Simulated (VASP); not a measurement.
# CsI (Pm-3m) in VASP: single point with SCAN

Aim: the single point of CsI with SCAN.

Everything below comes from runs of VASP 6.6.1. Logs are shortened: lines on timing, memory, paths and dates and some standing lists are left out, and cuts for length are marked.

## Step 1: The cell of the first run

Symmetry: Pm-3m, No. 221, cubic system. The conventional cell has a = 4.567 Å, b = 4.567 Å, c = 4.567 Å, α = 90.00°, β = 90.00°, γ = 90.00°. Within 5.2 Å of Cs (site symmetry m-3m) lie 8 I at 3.95 Å and 6 Cs at 4.57 Å. Within 5.2 Å of I (site symmetry m-3m) lie 8 Cs at 3.95 Å and 6 I at 4.57 Å.

## Step 2: Single point, SCAN

Input file INCAR:

```
SYSTEM = CsI
ALGO = Normal
EDIFF = 1E-6
EFERMI = MIDGAP
ENCUT = 440
GGA_COMPAT = .False.
ISMEAR = -5
KPAR = 2
LASPH = .True.
LCHARG = .False.
LMIXTAU = .True.
LORBIT = 11
LREAL = .False.
LWAVE = .False.
METAGGA = SCAN
NBANDS = 24
NEDOS = 4001
NELM = 120
PREC = Accurate
```

Input file KPOINTS:

```
Automatic mesh
0
Gamma
  18 18 18
  0 0 0
```

Input file POSCAR:

```
CsI
1.0
    4.5667000000      0.0000000000      0.0000000000
    0.0000000000      4.5667000000      0.0000000000
    0.0000000000      0.0000000000      4.5667000000
Cs I
1 1
Direct
    0.0000000000      0.0000000000      0.0000000000
    0.5000000000      0.5000000000      0.5000000000
```

Potentials or basis: VASP PAW PBE potentials, release 64 (Cs_sv, I).

The run is started by

```console
> cat potpaw_PBE.64/Cs_sv/POTCAR potpaw_PBE.64/I/POTCAR > POTCAR
> mpirun -np 2 vasp_std > vasp.out
```

OUTCAR:

```text
SYSTEM = CsI
   EDIFF = 1E-6
   EFERMI = MIDGAP
   ENCUT = 440
   ISMEAR = -5
   LASPH = .True.
   LORBIT = 11
   LREAL = .False.
   METAGGA = SCAN
   NELM = 120
   PREC = Accurate

 ion  position               nearest neighbor table
   1  0.000  0.000  0.000-
   2  0.500  0.500  0.500-

  LATTYP: Found a simple cubic cell.
 ALAT       =     4.5667000000

  Lattice vectors:

 A1 = (   4.5667000000,   0.0000000000,   0.0000000000)
 A2 = (   0.0000000000,   4.5667000000,   0.0000000000)
 A3 = (   0.0000000000,   0.0000000000,   4.5667000000)

Analysis of symmetry for initial positions (statically):
=====================================================================
 Subroutine PRICEL returns:
 Original cell was already a primitive cell.

 Routine SETGRP: Setting up the symmetry group for a
 simple cubic supercell.

 Subroutine GETGRP returns: Found 48 space group operations
 (whereof 48 operations were pure point group operations)
 out of a pool of 48 trial point group operations.

The static configuration has the point symmetry O_h .

Analysis of symmetry for dynamics (positions and initial velocities):
=====================================================================
 Subroutine PRICEL returns:
 Original cell was already a primitive cell.

 Routine SETGRP: Setting up the symmetry group for a
 simple cubic supercell.

 Subroutine GETGRP returns: Found 48 space group operations
 (whereof 48 operations were pure point group operations)
 out of a pool of 48 trial point group operations.

The dynamic configuration has the point symmetry O_h .

 Subroutine INISYM returns: Found 48 space group operations
 (whereof 48 operations are pure point group operations),
 and found     1 'primitive' translations

----------------------------------------------------------------------------------------

                                     Primitive cell

  volume of cell :      95.2374

  direct lattice vectors                    reciprocal lattice vectors
     4.566700000  0.000000000  0.000000000     0.218976504  0.000000000  0.000000000
     0.000000000  4.566700000  0.000000000     0.000000000  0.218976504  0.000000000
     0.000000000  0.000000000  4.566700000     0.000000000  0.000000000  0.218976504

  length of vectors
     4.566700000  4.566700000  4.566700000     0.218976504  0.218976504  0.218976504

  position of ions in fractional coordinates (direct lattice)
     0.000000000  0.000000000  0.000000000
     0.500000000  0.500000000  0.500000000

  ion indices of the primitive-cell ions
   primitive index   ion index
                 1           1
                 2           2

----------------------------------------------------------------------------------------

 KPOINTS: Automatic mesh

Automatic generation of k-mesh.
 Grid dimensions read from file:
 generate k-points for:   18   18   18

 Generating k-lattice:

  Cartesian coordinates                     Fractional coordinates (reciprocal lattice)
     0.012165361  0.000000000  0.000000000     0.055555556  0.000000000  0.000000000
     0.000000000  0.012165361  0.000000000     0.000000000  0.055555556  0.000000000
     0.000000000  0.000000000  0.012165361     0.000000000  0.000000000  0.055555556

  Length of vectors
     0.012165361  0.012165361  0.012165361

  Shift w.r.t. Gamma in fractional coordinates (k-lattice)
     0.000000000  0.000000000  0.000000000

 TETIRR: Found   2900 inequivalent tetrahedra from    34992

 Subroutine IBZKPT returns following result:
 ===========================================

 Found    220 irreducible k-points:

 Following reciprocal coordinates:
            Coordinates               Weight
  0.000000  0.000000  0.000000      1.000000
  0.055556  0.000000  0.000000      6.000000
  0.111111  0.000000  0.000000      6.000000
  0.166667  0.000000  0.000000      6.000000
  0.222222  0.000000  0.000000      6.000000
  0.277778  0.000000  0.000000      6.000000
[... 16 lines left out ...]
  0.277778  0.111111  0.000000     24.000000
  0.333333  0.111111  0.000000     24.000000
 [... further k-points ...]
   k-points           NKPTS =    220   k-points in BZ     NKDIM =    220   number of bands    NBANDS=     24
   number of dos      NEDOS =   4001   number of ions     NIONS =      2
   total plane-waves  NPLWV =  32768
   dimension x,y,z NGX =    32 NGY =   32 NGZ =   32
   dimension x,y,z NGXF=    64 NGYF=   64 NGZF=   64
   ions per type =               1   1
   NGX,Y,Z   is equivalent  to a cutoff of  11.65, 11.65, 11.65 a.u.
   NGXF,Y,Z  is equivalent  to a cutoff of  23.30, 23.30, 23.30 a.u.
 SYSTEM =  CsI
   PREC   = accura    normal or accurate (medium, high low for compatibility)
   ISTART =      0    job   : 0-new  1-cont  2-samecut
   ICHARG =      2    charge: 1-file 2-atom 10-const
   ISPIN  =      1    spin polarized calculation?
   LNONCOLLINEAR =      F non collinear calculations
   LSORBIT =      F    spin-orbit coupling
   LASPH  =      T    aspherical Exc in radial PAW
   ENCUT  =  440.0 eV  32.34 Ry    5.69 a.u.   7.81  7.81  7.81*2*pi/ulx,y,z
   NELM   =    120;   NELMIN=  2; NELMDL= -5     # of ELM steps
   EDIFF  = 0.1E-05   stopping-criterion for ELM
   LREAL  =      F    real-space projection
[... 7 lines left out ...]
   TEBEG  =    0.0;   TEEND  =   0.0 temperature during run

   SCALEE = 1.0000    scale energy and forces
   PSTRESS=    0.0 pullay stress
   NELECT =      16.0000    total number of electrons
   NUPDOWN=      -1.0000    fix difference up-down
   EMIN   =  10.00;   EMAX   =-10.00  energy-range for DOS
   EFERMI =   0.00;   METHOD = MIDGAP
   ISMEAR =    -5;   SIGMA  =   0.20  broadening in eV -4-tet -1-fermi 0-gaus
   EFERMI_NEDOS =   21; number of points for ismear=-14 and -15
   IALGO  =     38    algorithm
   IMIX   =      4    mixing-type and parameters
     AMIX     =   0.40;   BMIX     =  1.00
     AMIX_MAG =   1.60;   BMIX_MAG =  1.00
  volume/ion in A,a.u.               =      47.62       321.35
  Fermi-wavevector in a.u.,A,eV,Ry     =   0.903328  1.707043 11.102385  0.816002
  Thomas-Fermi vector in A             =   2.026641
   LORBIT       =     11    0 simple, 1 ext, 2 COOP (PROOUT), +10 PAW based schemes
   METAGGA = SCAN    functional components
   LHFCALC =     F    Hartree Fock is set to
   AEXX    =    0.0000 exact exchange contribution
   IVDW    =     0    specifies the selected vdW correction
   LEPSILON=     F    determine dielectric tensor
   LRPA    =     F    only Hartree local field effects (RPA)

   CSHIFT  =0.1000    complex shift for real part using Kramers Kronig

   OMEGAMAX=  -1.0    maximum frequency
 non-spin polarized calculation
 Fermi weights with tetrahedron method with Bloechl corrections
  energy-cutoff  :      440.00
  volume of cell :       95.24
 maximum number of plane-waves:      2016
 NGX is ok and might be reduce to    32
   NGX = 15   NGY = 15   NGZ = 15

 number of electron      16.0000006 magnetization

 Free energy of the ion-electron system (eV)
  ---------------------------------------------------
  ext. energy  EPLUGINS =         0.00000000
  ---------------------------------------------------
  free energy    TOTEN  =       -77.96484365 eV

  energy without entropy =      -77.96484365  energy(sigma->0) =      -77.96484365

 E-fermi :   2.7751     XC(G=0):  -8.1644

 val. band max:        0.5012910366   @ k =   0.5000   0.5000   0.0000
 cond. band min:       5.0489038564   @ k =   0.0000   0.0000   0.0000
 fundamental gap:      4.5476128198
 Fermi energy:         2.7750974465

 k-point     1 :       0.0000    0.0000    0.0000
  band No.  band energies     occupation
      1     -20.5296      2.00000
      2     -10.5259      2.00000
      3      -6.7930      2.00000
      4      -6.7930      2.00000
      5      -6.7930      2.00000
      6       0.4120      2.00000
[... 12 lines left out ...]
     19      13.4562      0.00000
     20      14.1845      0.00000

 k-point     2 :       0.0556    0.0000    0.0000
  band No.  band energies     occupation
      1     -20.5288      2.00000
      2     -10.5261      2.00000
      3      -6.7977      2.00000
      4      -6.7910      2.00000
      5      -6.7910      2.00000
      6       0.3509      2.00000
[... 12 lines left out ...]
     19      13.7016      0.00000
     20      13.7842      0.00000

 k-point     3 :       0.1111    0.0000    0.0000
  band No.  band energies     occupation
      1     -20.5266      2.00000
      2     -10.5269      2.00000
      3      -6.8111      2.00000
      4      -6.7855      2.00000
      5      -6.7855      2.00000
      6       0.1850      2.00000
[... 12 lines left out ...]
     19      13.7569      0.00000
     20      13.8576      0.00000

 k-point     4 :       0.1667    0.0000    0.0000
  band No.  band energies     occupation
      1     -20.5231      2.00000
      2     -10.5282      2.00000
      3      -6.8305      2.00000
      4      -6.7771      2.00000
      5      -6.7771      2.00000
      6      -0.0457      2.00000
[... 12 lines left out ...]
     19      13.3417      0.00000
     20      14.0475      0.00000

 k-point     5 :       0.2222    0.0000    0.0000
  band No.  band energies     occupation
      1     -20.5189      2.00000
      2     -10.5302      2.00000
      3      -6.8529      2.00000
      4      -6.7666      2.00000
      5      -6.7666      2.00000
      6      -0.3001      2.00000
[... 12 lines left out ...]
     19      12.9114      0.00000
     20      13.6273      0.00000
[... 353 lines left out ...]
      6      -0.0790      2.00000
[... 12 lines left out ...]
     19      14.1126      0.00000
     20      14.1560      0.00000

 k-point    22 :       0.2222    0.1111    0.0000
  band No.  band energies     occupation
      1     -20.5161      2.00000
      2     -10.5222      2.00000
      3      -6.8847      2.00000
      4      -6.7729      2.00000
      5      -6.7604      2.00000
      6      -0.2985      2.00000
[... 12 lines left out ...]
     19      13.7526      0.00000
     20      14.1122      0.00000

 k-point    23 :       0.2778    0.1111    0.0000
  band No.  band energies     occupation
      1     -20.5116      2.00000
      2     -10.5208      2.00000
      3      -6.9066      2.00000
      4      -6.7738      2.00000
      5      -6.7497      2.00000
      6      -0.5167      2.00000
[... 12 lines left out ...]
     19      13.3617      0.00000
     20      13.7937      0.00000

 k-point    24 :       0.3333    0.1111    0.0000
  band No.  band energies     occupation
      1     -20.5074      2.00000
      2     -10.5199      2.00000
      3      -6.9240      2.00000
      4      -6.7762      2.00000
      5      -6.7395      2.00000
      6      -0.7074      2.00000
[... 12 lines left out ...]
     19      13.2152      0.00000
     20      13.4293      0.00000

 [... further k-points ...]

 [bands above 20 left out]

------------------------ aborting loop because EDIFF is reached ----------------------------------------

  FORCE on cell =-STRESS in cart. coord.  units (eV):
  Direction    XX          YY          ZZ          XY          YZ          ZX
  --------------------------------------------------------------------------------------
  -------------------------------------------------------------------------------------
  Total        0.1768553      0.1768553      0.1768553     -0.0000000     -0.0000000     -0.0000000
  in kB        2.9752345      2.9752345      2.9752345     -0.0000000     -0.0000000     -0.0000000
  external PRESSURE =       2.9752345 kB  Pullay stress =       0.0000000 kB

 VOLUME and BASIS-vectors are now :
 -----------------------------------------------------------------------------
  energy-cutoff  :      440.00
  volume of cell :       95.24
      direct lattice vectors                 reciprocal lattice vectors
     4.566700000  0.000000000  0.000000000     0.218976504  0.000000000  0.000000000
     0.000000000  4.566700000  0.000000000     0.000000000  0.218976504  0.000000000
     0.000000000  0.000000000  4.566700000     0.000000000  0.000000000  0.218976504

 POSITION                                       TOTAL-FORCE (eV/Angst)
 -----------------------------------------------------------------------------------
      0.00000      0.00000      0.00000         0.000000      0.000000      0.000000
      2.28335      2.28335      2.28335         0.000000      0.000000      0.000000
 -----------------------------------------------------------------------------------
    total drift:                                0.000000      0.000000     -0.000000

  FREE ENERGIE OF THE ION-ELECTRON SYSTEM (eV)
  ---------------------------------------------------
  free  energy   TOTEN  =       -77.9648436461 eV

  energy  without entropy=      -77.9648436461  energy(sigma->0) =      -77.96484365

 total charge

# of ion       s       p       d       tot
------------------------------------------
    1        1.858   4.711   0.026   6.594
    2        1.495   2.868   0.002   4.364
--------------------------------------------------
tot          3.352   7.579   0.028  10.959
```

It took 3.5 min on 2 MPI ranks of Intel Xeon 6975P-C (Granite Rapids), shared host; peak memory 0.42 GiB.

Results:

```
Free energy                                           : -77.9648 eV
Pressure                                              : 0.3 GPa
Band gap on the k mesh                                : 4.55 eV (least direct gap 4.64 eV)
Valence electrons inside the program's atomic spheres : Cs 6.59; I 4.36
```

Caveat: the PAW data sets were made with another functional, which shifts forces and pressure a little; spin-orbit coupling is left out, which moves the levels of the heavy elements. A k mesh can miss the band edges.
